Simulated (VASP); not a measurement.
Runs of VASP 6.6.1 on WO. The structure is that of space group Pm-3m (No. 221), or close to it. The cells are those of the table. 

```tsv
task	spin	cell	cutoff (eV)	gap on the mesh (eV)	pressure (GPa)	moment (μB)	relaxed volume (Å³/atom)
relaxation of cell and atoms	collinear	relaxed from a = 2.928 Å, 2 atoms	600	none	-0.1	1.21	11.94
single point	collinear	a = 3.076 Å, 2 atoms	520	none	-24.2	1.36	-
single point	off	a = 2.928 Å, 2 atoms	520	none	-8.2	-	-
relaxation of cell and atoms	off	relaxed from a = 2.928 Å, 2 atoms	600	none	-0.1	-	11.99
single point	collinear	a = 2.848 Å, 2 atoms	520	none	7.3	1.24	-
single point	collinear	a = 3.022 Å, 2 atoms	520	none	(a)	(b)	-
single point	off	a = 3.094 Å, 2 atoms	520	none	(c)	-	-
```

Alike in all rows: level PBE+U; potentials or basis VASP PAW PBE potentials, release 64 (W_sv, O); W d U = 6.2 eV; k mesh 14 × 14 × 14; smearing gaussian 0.1 eV.

Q: Estimate the missing entries.

A: (a) -22.3; (b) 1.34; (c) -27.2.

Caveats: spin-orbit coupling is left out, which moves the levels of the heavy elements; the cell stands under tension (at least some runs); U without spin polarisation on a metal has little footing (at least some runs); the cell stands under pressure (at least some runs).

A k mesh can miss the band edges, and the runs leave out spin-orbit coupling on W.

A gap of «none» marks levels without a gap at the run's occupations.

Wall time of the runs with 2 atoms in the input: PBE+U single point (5 runs), 49 s to 2.5 min each; PBE+U cell relaxation (2 runs), 74 s to 2 min each. They ran on one MPI rank of Intel Xeon Platinum 8259CL (Skylake/Cascade Lake) or Intel Xeon Platinum 8559C (Emerald Rapids). Launch command: `mpirun -np 1 vasp_std > vasp.out`. This isn't a like-for-like benchmark. The hosts were shared with other jobs.
